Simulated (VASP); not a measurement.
The system is GaN.

```
Ga N
1.0
     3.21800    0.00000    0.00000
    -1.60900    2.78687    0.00000
     0.00000    0.00000    5.24206
Ga N
2 2
Direct
  0.33333 0.66667 0.99908
  0.66667 0.33333 0.49908
  0.33333 0.66667 0.37592
  0.66667 0.33333 0.87592
```

Base run:

* Program: VASP 6.6.1
* Functional: PBE
* Potentials or basis: VASP PAW PBE potentials, release 64 (Ga_d, N)
* Cutoff: 600 eV
* k mesh: 6 × 6 × 3
* Occupations: gaussian, width 0.01 eV
* Spin: no spin polarisation

Its results: band gap on the k mesh 1.72 eV; pressure 0.0 GPa.

Question: The run is repeated on the same cell with these changes: functional from PBE to r2SCAN; cutoff from 600 eV to 660 eV; k mesh from 6 × 6 × 3 to 7 × 7 × 4. What comes out?

Answer: Band gap on the k mesh 2.11 eV; pressure -5.1 GPa.

Several settings changed at once.

Caveats: the cell stands under tension (at least some runs); the PAW data sets were made with another functional, which shifts forces and pressure a little (at least some runs).

Wall time of the runs with 4 atoms in the input: PBE single point, 28 s; r2SCAN single point, 2.2 min. They ran on one MPI rank of Intel Xeon 8481C. Launch command: `mpirun -np 1 vasp_std > vasp.out`. This isn't a like-for-like benchmark. The hosts were shared with other jobs.
